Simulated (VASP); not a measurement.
# SnC4 in VASP: notebook

The runs below take SnC4 through single point, with PBE.

Program: VASP 6.6.1. These are calculated values, not measurements. Logs are shortened: lines on timing, memory, paths and dates and some standing lists are left out, and cuts for length are marked.

## 1. The cell of the first run

It takes space group I-42m (No. 121, tetragonal). The conventional cell has a = 5.976 Å, b = 5.976 Å, c = 7.172 Å, α = 90.00°, β = 90.00°, γ = 90.00°. Within 2.8 Å of Sn (site symmetry -42m) lie 4 C at 2.12 Å. Within 1.7 Å of C (site symmetry m) lie 1 C at 1.29 Å.

The cell was generated, and may not be a known phase.

## 2. Single point, PBE

Input file INCAR:

```
SYSTEM = SnC4
PREC     = Accurate       ! precision mode
ENCUT    = 600            ! plane-wave cutoff, eV
EDIFF    = 1E-6           ! SCF threshold, eV
ISMEAR   = 0              ! smearing method
SIGMA    = 0.2            ! smearing width, eV
LREAL    = .False.        ! projectors in reciprocal space
LASPH    = .True.         ! aspherical terms in the spheres
NELM     = 120            ! most SCF steps
ALGO     = Normal         ! electronic algorithm
ISIF     = 2              ! what is computed and relaxed
LWAVE    = .False.        ! write WAVECAR
LCHARG   = .True.         ! write CHGCAR
GGA      = PE             ! functional
LELF     = .True.         ! ELF
LVHAR    = .True.       
NBANDS   = 23             ! bands
GGA_COMPAT= .False.
```

Input file KPOINTS:

```
Automatic mesh
0
Gamma
  5 5 5
  0 0 0
```

Input file POSCAR:

```
SnC4
1.0
   -2.9879871280      2.9879871280      3.5861079353
    2.9879871280     -2.9879871280      3.5861079353
    2.9879871280      2.9879871280     -3.5861079353
Sn C
1 4
Direct
    0.5000000000      0.5000000000      0.0000000000
    0.1428348079      0.1428348079      0.8475758820
    0.2952589258      0.2952589258      0.1524241180
    0.8571651921      0.7047410742      0.0000000000
    0.7047410742      0.8571651921      0.0000000000
```

Potentials or basis: VASP PAW PBE potentials, release 64 (Sn_d, C).

Run with:

```
cat potpaw_PBE.64/Sn_d/POTCAR potpaw_PBE.64/C/POTCAR > POTCAR
mpirun -np 1 vasp_std > vasp.out
```

OUTCAR:

```text
SYSTEM = SnC4
   PREC = Accurate
   ENCUT = 600
   EDIFF = 1E-6
   ISMEAR = 0
   LREAL = .False.
   LASPH = .True.
   NELM = 120
   ISIF = 2
   GGA = PE

 ion  position               nearest neighbor table
   1  0.500  0.500  0.000-   2 2.12   4 2.12   5 2.12   3 2.12
   2  0.143  0.143  0.848-   3 1.29   1 2.12
   3  0.295  0.295  0.152-   2 1.29   1 2.12
   4  0.857  0.705  0.000-   5 1.29   1 2.12
   5  0.705  0.857  0.000-   4 1.29   1 2.12

  LATTYP: Found a body centered tetragonal cell.
 ALAT       =     5.9759742560
 C/A-ratio  =     1.2001751620

  Lattice vectors:

 A1 = (  -2.9879871280,   2.9879871280,   3.5861079353)
 A2 = (   2.9879871280,  -2.9879871280,   3.5861079353)
 A3 = (   2.9879871280,   2.9879871280,  -3.5861079353)

Analysis of symmetry for initial positions (statically):
=====================================================================
 Subroutine PRICEL returns:
 Original cell was already a primitive cell.

 Routine SETGRP: Setting up the symmetry group for a
 body centered tetragonal supercell.

 Subroutine GETGRP returns: Found  8 space group operations
 (whereof  8 operations were pure point group operations)
 out of a pool of 16 trial point group operations.

The static configuration has the point symmetry D_2d.

Analysis of symmetry for dynamics (positions and initial velocities):
=====================================================================
 Subroutine PRICEL returns:
 Original cell was already a primitive cell.

 Routine SETGRP: Setting up the symmetry group for a
 body centered tetragonal supercell.

 Subroutine GETGRP returns: Found  8 space group operations
 (whereof  8 operations were pure point group operations)
 out of a pool of 16 trial point group operations.

The dynamic configuration has the point symmetry D_2d.

 Subroutine INISYM returns: Found  8 space group operations
 (whereof  8 operations are pure point group operations),
 and found     1 'primitive' translations

----------------------------------------------------------------------------------------

                                     Primitive cell

  volume of cell :     128.0680

  direct lattice vectors                    reciprocal lattice vectors
    -2.987987128  2.987987128  3.586107935     0.000000000  0.167336732  0.139426924
     2.987987128 -2.987987128  3.586107935     0.167336732  0.000000000  0.139426924
     2.987987128  2.987987128 -3.586107935     0.167336732  0.167336732  0.000000000

  length of vectors
     5.542229179  5.542229179  5.542229179     0.217810581  0.217810581  0.236649875

  position of ions in fractional coordinates (direct lattice)
     0.500000000  0.500000000  0.000000000
     0.142834808  0.142834808  0.847575882
     0.295258926  0.295258926  0.152424118
     0.857165192  0.704741074  0.000000000
     0.704741074  0.857165192  0.000000000

  ion indices of the primitive-cell ions
   primitive index   ion index
                 1           1
                 2           2
                 3           3
                 4           4
                 5           5

----------------------------------------------------------------------------------------

 KPOINTS: Automatic mesh

Automatic generation of k-mesh.
 Grid dimensions read from file:
 generate k-points for:    5    5    5

 Generating k-lattice:

  Cartesian coordinates                     Fractional coordinates (reciprocal lattice)
     0.000000000  0.033467346  0.027885385     0.200000000  0.000000000  0.000000000
     0.033467346  0.000000000  0.027885385     0.000000000  0.200000000  0.000000000
     0.033467346  0.033467346  0.000000000     0.000000000  0.000000000  0.200000000

  Length of vectors
     0.043562116  0.043562116  0.047329975

  Shift w.r.t. Gamma in fractional coordinates (k-lattice)
     0.000000000  0.000000000  0.000000000

 Subroutine IBZKPT returns following result:
 ===========================================

 Found     18 irreducible k-points:

 Following reciprocal coordinates:
            Coordinates               Weight
  0.000000  0.000000  0.000000      1.000000
  0.200000  0.000000 -0.000000      8.000000
  0.400000 -0.000000  0.000000      8.000000
  0.200000  0.200000  0.000000      8.000000
  0.400000  0.200000 -0.000000     16.000000
 -0.400000  0.200000 -0.000000     16.000000
[... 10 lines left out ...]
 -0.400000  0.400000  0.400000      4.000000
 -0.400000 -0.400000  0.400000      2.000000
   k-points           NKPTS =     18   k-points in BZ     NKDIM =     18   number of bands    NBANDS=     23
   number of dos      NEDOS =    301   number of ions     NIONS =      5
   total plane-waves  NPLWV = 110592
   dimension x,y,z NGX =    48 NGY =   48 NGZ =   48
   dimension x,y,z NGXF=    96 NGYF=   96 NGZF=   96
   ions per type =               1   4
   NGX,Y,Z   is equivalent  to a cutoff of  14.40, 14.40, 14.40 a.u.
   NGXF,Y,Z  is equivalent  to a cutoff of  28.80, 28.80, 28.80 a.u.
 SYSTEM =  SnC4
   PREC   = accura    normal or accurate (medium, high low for compatibility)
   ISTART =      0    job   : 0-new  1-cont  2-samecut
   ICHARG =      2    charge: 1-file 2-atom 10-const
   ISPIN  =      1    spin polarized calculation?
   LNONCOLLINEAR =      F non collinear calculations
   LSORBIT =      F    spin-orbit coupling
   LASPH  =      T    aspherical Exc in radial PAW
   ENCUT  =  600.0 eV  44.10 Ry    6.64 a.u.  11.07 11.07 11.07*2*pi/ulx,y,z
   NELM   =    120;   NELMIN=  2; NELMDL= -5     # of ELM steps
   EDIFF  = 0.1E-05   stopping-criterion for ELM
   LREAL  =      F    real-space projection
   EDIFFG = 0.1E-04   stopping-criterion for IOM
   NSW    =      0    number of steps for IOM
   IBRION =     -1    ionic relax: 0-MD 1-quasi-New 2-CG
   NFREE  =      0    steps in history (QN), initial steepest desc. (CG)
   ISIF   =      2    stress and relaxation
   ISYM   =      2    0-nonsym 1-usesym 2-fastsym
   POTIM  = 0.5000    time-step for ionic-motion
   TEBEG  =    0.0;   TEEND  =   0.0 temperature during run
   PSTRESS=    0.0 pullay stress
   NELECT =      30.0000    total number of electrons
   NUPDOWN=      -1.0000    fix difference up-down
   EMIN   =  10.00;   EMAX   =-10.00  energy-range for DOS
   EFERMI =   0.00;   METHOD = LEGACY
   ISMEAR =     0;   SIGMA  =   0.20  broadening in eV -4-tet -1-fermi 0-gaus
   EFERMI_NEDOS =   21; number of points for ismear=-14 and -15
   IALGO  =     38    algorithm
   IMIX   =      4    mixing-type and parameters
     AMIX     =   0.40;   BMIX     =  1.00
     AMIX_MAG =   1.60;   BMIX_MAG =  1.00
  volume/ion in A,a.u.               =      25.61       172.85
  Fermi-wavevector in a.u.,A,eV,Ry     =   1.009179  1.907072 13.856755  1.018443
  Thomas-Fermi vector in A             =   2.142092
   LORBIT       =      0    0 simple, 1 ext, 2 COOP (PROOUT), +10 PAW based schemes
   GGA     = PE    functional components
   LHFCALC =     F    Hartree Fock is set to
   AEXX    =    0.0000 exact exchange contribution
   IVDW    =     0    specifies the selected vdW correction
   LEPSILON=     F    determine dielectric tensor
   LRPA    =     F    only Hartree local field effects (RPA)
 non-spin polarized calculation
 Gauss-broadening in eV      SIGMA  =   0.20
  energy-cutoff  :      600.00
  volume of cell :      128.07
 maximum number of plane-waves:      4298
 NGX is ok and might be reduce to    48

 number of electron      29.9999996 magnetization

 Free energy of the ion-electron system (eV)
  ---------------------------------------------------
  ext. energy  EPLUGINS =         0.00000000
  ---------------------------------------------------
  free energy    TOTEN  =       -28.77595140 eV

  energy without entropy =      -28.77595103  energy(sigma->0) =      -28.77595122

 E-fermi :  -0.1902     XC(G=0):  -6.9484

 val. band max:       -0.8740252958   @ k =   0.2000   0.0000  -0.0000
 cond. band min:       0.4401531060   @ k =  -0.4000   0.4000   0.0000
 fundamental gap:      1.3141784018
 Fermi energy:        -0.1901887423

 k-point     1 :       0.0000    0.0000    0.0000
  band No.  band energies     occupation
      1     -23.0243      2.00000
      2     -22.9319      2.00000
      3     -22.9290      2.00000
      4     -22.7510      2.00000
      5     -22.7510      2.00000
      6     -14.7124      2.00000
[... 15 lines left out ...]
     22       6.3547      0.00000
     23       6.9791      0.00000

 k-point     2 :       0.2000    0.0000   -0.0000
  band No.  band energies     occupation
      1     -23.0241      2.00000
      2     -22.9319      2.00000
      3     -22.9290      2.00000
      4     -22.7508      2.00000
      5     -22.7508      2.00000
      6     -14.6895      2.00000
[... 15 lines left out ...]
     22       5.9868      0.00000
     23       7.2435      0.00000

 k-point     3 :       0.4000   -0.0000    0.0000
  band No.  band energies     occupation
      1     -23.0239      2.00000
      2     -22.9319      2.00000
      3     -22.9289      2.00000
      4     -22.7506      2.00000
      5     -22.7506      2.00000
      6     -14.6382      2.00000
[... 15 lines left out ...]
     22       5.3540      0.00000
     23       7.7034      0.00000
[... 339 lines left out ...]
 k-point    17 :      -0.4000    0.4000    0.4000
  band No.  band energies     occupation
      1     -23.0243      2.00000
      2     -22.9320      2.00000
      3     -22.9287      2.00000
      4     -22.7502      2.00000
      5     -22.7502      2.00000
      6     -14.5851      2.00000
[... 15 lines left out ...]
     22       5.3549      0.00000
     23       7.4517      0.00000

 k-point    18 :      -0.4000   -0.4000    0.4000
  band No.  band energies     occupation
      1     -23.0241      2.00000
      2     -22.9320      2.00000
      3     -22.9287      2.00000
      4     -22.7502      2.00000
      5     -22.7502      2.00000
      6     -14.5897      2.00000
[... 15 lines left out ...]
     22       5.4594      0.00000
     23       7.0748      0.00000

------------------------ aborting loop because EDIFF is reached ----------------------------------------

  FORCE on cell =-STRESS in cart. coord.  units (eV):
  Direction    XX          YY          ZZ          XY          YZ          ZX
  --------------------------------------------------------------------------------------
  -------------------------------------------------------------------------------------
  Total        0.6240327      0.6240327      0.1899937      0.0000000     -0.0000000      0.0000000
  in kB        7.8068737      7.8068737      2.3768896      0.0000000     -0.0000000      0.0000000
  external PRESSURE =       5.9968790 kB  Pullay stress =       0.0000000 kB

 VOLUME and BASIS-vectors are now :
 -----------------------------------------------------------------------------
  energy-cutoff  :      600.00
  volume of cell :      128.07
      direct lattice vectors                 reciprocal lattice vectors
    -2.987987128  2.987987128  3.586107935     0.000000000  0.167336732  0.139426924
     2.987987128 -2.987987128  3.586107935     0.167336732  0.000000000  0.139426924
     2.987987128  2.987987128 -3.586107935     0.167336732  0.167336732  0.000000000

 POSITION                                       TOTAL-FORCE (eV/Angst)
 -----------------------------------------------------------------------------------
      0.00000      0.00000      3.58611        -0.000000     -0.000000      0.000000
      2.53255      2.53255     -2.01506        -0.032348     -0.032348     -0.007630
      0.45544      0.45544      1.57105         0.032348      0.032348     -0.007630
     -0.45544      0.45544      5.60116        -0.032348      0.032348      0.007630
      0.45544     -0.45544      5.60116         0.032348     -0.032348      0.007630
 -----------------------------------------------------------------------------------
    total drift:                               -0.000000     -0.000000     -0.000001

  FREE ENERGIE OF THE ION-ELECTRON SYSTEM (eV)
  ---------------------------------------------------
  free  energy   TOTEN  =       -28.7759514004 eV

  energy  without entropy=      -28.7759510317  energy(sigma->0) =      -28.77595122
```

Run time: 64 s. Hardware: 1 thread of Intel Xeon 8481C, shared host; peak memory 0.34 GiB.

Results:

| Property | Result |
| --- | --- |
| Free energy | -28.7760 eV |
| Pressure | 0.6 GPa |
| Largest force | 0.046 eV/Å |
| Band gap on the k mesh | 1.31 eV (least direct gap 1.49 eV) |

Forces in eV/Å, atoms in the order of the input:
```
Sn   0.000  0.000  0.000
C   -0.032 -0.032 -0.008
C    0.032  0.032 -0.008
C   -0.032  0.032  0.008
C    0.032 -0.032  0.008
```

Caveat: spin-orbit coupling is left out, which moves the levels of the heavy elements. A k mesh can miss the band edges.

## 3. Single point, PBE

Input file INCAR:

```
SYSTEM = SnC4
PREC     = Accurate       ! precision mode
ENCUT    = 600            ! plane-wave cutoff, eV
EDIFF    = 1E-6           ! SCF threshold, eV
ISMEAR   = 0              ! smearing method
SIGMA    = 0.2            ! smearing width, eV
LREAL    = .FALSE.        ! projectors in reciprocal space
LASPH    = .TRUE.         ! aspherical terms in the spheres
NELM     = 120            ! most SCF steps
ALGO     = Normal         ! electronic algorithm
ISIF     = 2              ! what is computed and relaxed
LWAVE    = .FALSE.        ! write WAVECAR
LCHARG   = .TRUE.         ! write CHGCAR
GGA      = PE             ! functional
LELF     = .TRUE.         ! ELF
LVHAR    = .TRUE.       
NBANDS   = 41             ! bands
GGA_COMPAT= .FALSE.
```

Input file KPOINTS:

```
regular mesh
0
G
  3 3 3
  0 0 0
```

Input file POSCAR:

```
SnC4
1.0
    4.6049860493      0.0000000000      0.0000000000
    0.0000000000      4.6049860493      0.0000000000
    0.0000000000      0.0000000000      5.3945486424
Sn C
2 8
Direct
    0.5000000000      0.5000000000      0.5000000000
    0.0000000000      0.0000000000      0.0000000000
    0.6383709594      0.3615591362      0.9327907229
    0.8615591362      0.1383709594      0.4327907229
    0.1384408638      0.8616290406      0.4327907229
    0.6384408638      0.6383709594      0.0672092771
    0.1383709594      0.1384408638      0.5672092771
    0.8616290406      0.8615591362      0.5672092771
    0.3616290406      0.6384408638      0.9327907229
    0.3615591362      0.3616290406      0.0672092771
```

Potentials or basis: VASP PAW PBE potentials, release 64 (Sn_d, C).

Run with:

```
cat potpaw_PBE.64/Sn_d/POTCAR potpaw_PBE.64/C/POTCAR > POTCAR
mpirun -np 1 vasp_std > vasp.out
```

Wall time 84 s (1 thread of Intel Xeon 8481C, shared host); peak memory 0.25 GiB.

Results (log left out):

- Free energy: -65.1502 eV
- Pressure: 0.4 GPa
- Largest force: 0.113 eV/Å
- Band gap on the k mesh: zero (bands 30 and 31 overlap by 0.07 eV)

Forces in eV/Å, atoms in the order of the input:
```
Sn   0.000  0.000  0.000
Sn   0.000  0.000  0.000
C    0.067 -0.066 -0.061
C   -0.066  0.067 -0.061
C    0.066 -0.067 -0.061
C    0.066  0.067  0.061
C    0.067  0.066  0.061
C   -0.067 -0.066  0.061
C   -0.067  0.066 -0.061
C   -0.066 -0.067  0.061
```

Stress tensor (GPa, compression positive):
```
 0.64  0.00  0.00
 0.00  0.64  0.00
 0.00  0.00 -0.17
```

Levels at points of the mesh, in eV from the Fermi level:
```csv
k point,band 28,band 29,band 30,band 31,band 32,band 33
"(0.00, 0.00, 0.00)",-1.92,-1.51,-0.16,-0.16,0.25,2.97
```

Caveat: the k points lie up to 0.45 Å⁻¹ apart; semilocal functionals underestimate gaps, and a narrow one can read as zero; spin-orbit coupling is left out, which moves the levels of the heavy elements.

The gap in the log of VASP goes by the Fermi energy; the results here count the filled bands.